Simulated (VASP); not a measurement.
Set up this calculation in VASP 6.6.1, as the native input.

| Item | Value |
| --- | --- |
| Task | single point |
| Functional | PBE |
| Potentials or basis | VASP PAW PBE potentials, release 64 (Ni) |
| Cutoff | 520 eV |
| k mesh | 24 × 24 × 24 |
| Occupations | methfessel-paxton, width 0.1 eV |
| Spin | collinear spin, ferromagnetic start |
| Starting moments | [0.65] μB |
| Dipole correction | no |
| Further INCAR settings | ALGO = Normal; EDIFF = 1e-06; NBANDS = 15 |

The structure of Ni lies in POSCAR:

```
Ni
1.0
    0.0000000000      1.7595263847      1.7595263847
    1.7595263847      0.0000000000      1.7595263847
    1.7595263847      1.7595263847      0.0000000000
Ni
1
Direct
    0.0000000000      0.0000000000      0.0000000000
```

One way to write it, as run:

INCAR

```
ALGO     = Normal         # electronic algorithm
EDIFF    = 1E-6           # SCF threshold, eV
ENCUT    = 520            # plane-wave cutoff, eV
GGA      = PE             # functional
ISIF     = 2              # what is computed and relaxed
ISMEAR   = 1              # smearing method
ISPIN    = 2              # spin polarisation
LASPH    = T              # aspherical terms in the spheres
LCHARG   = F              # write CHGCAR
LMAXMIX  = 4              # l up to which the mixer works
LORBIT   = 11             # projections on sites
LREAL    = F              # projectors in reciprocal space
LWAVE    = F              # write WAVECAR
MAGMOM   = 0.65           # initial moments
NBANDS   = 15             # bands
NELM     = 150            # most SCF steps
PREC     = Accurate       # precision mode
SIGMA    = 0.1            # smearing width, eV
```

KPOINTS

```
k-points
0
Gamma
  24 24 24
```

Potentials or basis: VASP PAW PBE potentials, release 64 (Ni).

The run is started by

```console
$ cat potpaw_PBE.64/Ni/POTCAR > POTCAR
$ mpirun -np 1 vasp_std > vasp.out
```

It gave:

* Pressure: 0.0 GPa
* Net moment: 0.65 μB per cell
* Site moments: Ni +0.66 μB
* Valence electrons inside the program's atomic spheres: Ni 9.31

Run time: 78 s on 1 thread of AMD EPYC 9R45 (Zen 5), on a shared host, peak memory 0.17 GiB.
